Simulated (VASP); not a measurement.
Set up this calculation in VASP 6.6.1, as the native input.

```yaml
Task: single point
Functional: PBE
Potentials_or_basis: VASP PAW PBE potentials, release 64 (As, Mn_pv)
Cutoff: 520 eV
k_mesh: 8 × 8 × 5
Occupations: fermi-dirac, width 0.05 eV
Spin: collinear spin, ferromagnetic start
Starting_moments: "[0.0, 0.0, 4.0, 4.0] μB"
Dipole_correction: no
Further_INCAR_settings: ALGO = Normal; EDIFF = 1e-07; NBANDS = 30
```

The structure of MnAs lies in POSCAR:

```
MnAs
1.0
    3.7100000000      0.0000000000      0.0000000000
   -1.8550000000      3.2129542480      0.0000000000
    0.0000000000      0.0000000000      5.6910000000
As Mn
2 2
Direct
    0.6666666667      0.3333333333      0.7500000000
    0.3333333333      0.6666666667      0.2500000000
    0.0000000000      0.0000000000      0.5000000000
    0.0000000000      0.0000000000      0.0000000000
```

The input as run:

INCAR

```
SYSTEM = MnAs
PREC = Accurate
ENCUT = 520
EDIFF = 1E-7
ISMEAR = -1
SIGMA = 0.05
LREAL = .FALSE.
LASPH = .TRUE.
NELM = 150
ALGO = Normal
ISIF = 2
LWAVE = .FALSE.
LCHARG = .FALSE.
ISPIN = 2
MAGMOM = 0 0 4 4
LORBIT = 11
LMAXMIX = 4
GGA = PE
NBANDS = 30
```

KPOINTS

```
Automatic mesh
0
G
  8 8 5
  0 0 0
```

Potentials or basis: VASP PAW PBE potentials, release 64 (As, Mn_pv).

Launch:

```bash
$ cat potpaw_PBE.64/As/POTCAR potpaw_PBE.64/Mn_pv/POTCAR > POTCAR
$ mpirun -np 1 vasp_std > vasp.out
```

It gave:

The pressure is -3.4 GPa and the net moment is 6.27 μB per cell. The site moments are As -0.12; Mn +3.19 μB and the valence electrons inside the program's atomic spheres are As 2.79; Mn 11.57.

Caveat: the cell stands under tension; the run started ferromagnetic, and an antiferromagnetic order may lie lower in energy.

Run time: 67 s on 1 thread of Intel(R) Xeon(R) 6975P-C (Granite Rapids) (shared host), peak memory 0.25 GiB.
